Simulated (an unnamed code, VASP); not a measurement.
## Pt2Au in VASP and in the unnamed code

```
CELL_PARAMETERS angstrom
2.80855 0.00000 0.00000
0.00000 3.97189 0.00000
0.00000 0.00000 18.80850
ATOMIC_POSITIONS crystal
Pt 0.00000 0.00000 0.42996
Pt 0.00000 0.00000 0.57004
Au 0.50000 0.50000 0.50000
```

Alike in both runs: task single point; functional PBE; k mesh 14 × 10 × 1; occupations fermi-dirac, width 0.1 eV; no spin polarisation.

|  | VASP | unnamed code |
| --- | --- | --- |
| version | VASP 6.6.1 | unnamed code |
| potentials or method | VASP PAW PBE potentials, release 64 (Pt, Au) | PAW with the unnamed code's default frozen-core files, scalar-relativistic |
| plane-wave cutoff (eV) | 520 | 420 |
| valence electrons in the cell | 31 | 55 |

The unnamed code gave:

```
rms of the force components (eV/Å) : 0.216
```

Task: What did VASP give for the same quantities?

Result: rms of the force components (eV/Å): 0.207.

VASP's potentials hold 31 valence electrons a cell and the unnamed code's 55, so a difference there can come from the potentials and not from the codes.

Neither program's run includes spin-orbit coupling.

Cost of the runs:

- unnamed code: 21 s of wall time on 1 thread of an Intel Xeon Platinum 8375C (Ice Lake), started by `dft run input.yaml --threads 1 --pin off --max-ram 3584MiB --backend cpu --events-out ev --progress --plain --runs-dir out`.

Each time is that of a single run on a host shared with other jobs, which can slow it. A run may also have computed things that aren't shown. The unnamed code was a development build. These times show the scale of the cost.
